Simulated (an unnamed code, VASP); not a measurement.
## Two plane-wave programs on LuHf4O

File INCAR:

```
PREC = Accurate
ENCUT = 600
EDIFF = 1E-6
ISMEAR = 0
SIGMA = 0.1
LREAL = False
LASPH = True
NELM = 80
ALGO = Normal
ISIF = 3
LWAVE = False
LCHARG = False
GGA = PE
IBRION = 2
NSW = 90
EDIFFG = -0.04
```

The input KPOINTS:

```
regular mesh
0
Gamma
  4 4 4
```

POSCAR

```
LuHf4O
1.0
    0.0000000000      3.8738863700      3.8738863700
    3.8738863700      0.0000000000      3.8738863700
    3.8738863700      3.8738863700      0.0000000000
Lu Hf O
1 4 1
Direct
    0.7500000000      0.7500000000      0.7500000000
    0.8749087200      0.3750304300      0.3750304300
    0.3750304300      0.3750304300      0.3750304300
    0.3750304300      0.8749087200      0.3750304300
    0.3750304300      0.3750304300      0.8749087200
    0.0000000000      0.0000000000      0.0000000000
```

Input for the unnamed code:

```yaml
crystal:
  lattice:
    - [0.0, 3.87388637, 3.87388637]
    - [3.87388637, 0.0, 3.87388637]
    - [3.87388637, 3.87388637, 0.0]
  atoms:
    - { symbol: Lu, position: [0.75, 0.75, 0.75] }
    - { symbol: Hf, position: [0.87490872, 0.37503043, 0.37503043] }
    - { symbol: Hf, position: [0.37503043, 0.37503043, 0.37503043] }
    - { symbol: Hf, position: [0.37503043, 0.87490872, 0.37503043] }
    - { symbol: Hf, position: [0.37503043, 0.37503043, 0.87490872] }
    - { symbol: O, position: [0.0, 0.0, 0.0] }
basis:
  ecutwfc: 420
kpoints:
  mp_grid: { grid: [4, 4, 4] }
hamiltonian:
  xc: pbe
scf:
  occupations: { method: gaussian, width: 0.1 }
  lower_state_search: "off"
output:
  forces: true
  stress: true
  eigenvalues: true
relax:
  adjacent_minimum: "off"
  f_tol: 0.04
  max_steps: 70
  cell: { stress_tol: 0.4 }
```

Change from the starting cell: species swapped into the GdDyAl4 type (F-43m, No. 216).

Alike in both runs: task relaxation of cell and atoms; functional PBE; k mesh 4 × 4 × 4; occupations gaussian, width 0.1 eV; no spin polarisation.

|  | VASP | unnamed code |
| --- | --- | --- |
| version | VASP 6.6.1 | unnamed code |
| potentials or method | VASP PAW PBE potentials, release 64 (Lu, Hf_pv, O), cutoff 600 eV | scalar-relativistic, plane waves, PAW |
| valence electrons in the cell | 71 | 135 |

VASP gave:

```
gap on the k mesh at the Fermi level, each at its own relaxed structure (eV) : none
relaxed volume (Å³/atom)                                                     : 23.42
relaxed cell length with the largest relative difference (Å)                 : 5.836
```

**Question.** Estimate the unnamed code's values.

**Answer.** gap on the k mesh at the Fermi level, each at its own relaxed structure (eV): none; relaxed volume (Å³/atom): 23.34; relaxed cell length with the largest relative difference (Å): 5.829.

A gap of «none» marks a metal or a gap that the smearing closes. VASP's potentials hold 71 valence electrons a cell and the unnamed code's 135, so a difference there can come from the potentials and not from the codes.

Spin-orbit coupling is off throughout. Noted on VASP's run: the volume moved by over 15 %.

Run times:

|  | unnamed code | VASP |
| --- | --- | --- |
| wall time | 19 s | not given |
| run on | 1 thread | 1 core |
| processor | AMD EPYC 9R45 (Zen 5) | Intel Xeon 6975P-C (Granite Rapids) |
| launch command | `dft run input.yaml --threads 1 --pin off --max-ram 2560MiB --backend cpu --events-out ev --progress --plain --runs-dir out` | `mpirun -np 1 vasp_std > vasp.out` |

Each run was timed once on a host shared with other jobs, which can slow it. The unnamed code's time covers its whole relaxation, of 6 steps. The unnamed code was a development build. These times show the scale of the cost.
